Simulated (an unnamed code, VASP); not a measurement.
# Two plane-wave programs on Sn2Ge

```xyz
3
Lattice="-1.7789 1.7789 5.9035 1.7789 -1.7789 5.9035 1.7789 1.7789 -5.9035" Properties=species:S:1:pos:R:3 pbc="T T T"
Sn    0.0000    0.0000    7.6861
Sn    0.0000    0.0000    4.1210
Ge    0.0000    0.0000    0.0000
```

Alike in both runs: functional PBE; k mesh 16 × 16 × 16; occupations gaussian, width 0.1 eV; no spin polarisation.

The unnamed code relaxed the structure, and its values are those at the end. VASP's run is a single point on that final structure, the one shown.

|  | VASP | unnamed code |
| --- | --- | --- |
| version | VASP 6.6.1 | unnamed code |
| potentials or method | VASP PAW PBE potentials, release 64 (Sn_d, Ge_d) | scalar-relativistic, plane waves, PAW |
| plane-wave cutoff (eV) | 520 | 420 |
| valence electrons in the cell | 42 | 42 |

```tsv
	VASP	unnamed code	unnamed code less VASP
gap on the k mesh at the Fermi level (eV)	none	none	-
pressure (GPa)	0.0	0.0	+0.04
```

A gap of «none» marks a metal or a gap that the smearing closes.

Cost of the runs:

|  | unnamed code | VASP |
| --- | --- | --- |
| wall time | 19 min | not given |
| run on | 1 thread | 1 core |
| processor | not recorded | virtual AMD Turin |
| launch command | `dft run input.yaml --threads 1 --pin off --max-ram 2560MiB --backend cpu --events-out ev --progress --plain --runs-dir out` | `mpirun -np 1 vasp_std > vasp.out` |

Each time is that of a single run on a shared host, so it is rough. The unnamed code's time covers its whole relaxation, of 15 steps. The unnamed code was a development build. These times show the scale of the cost.
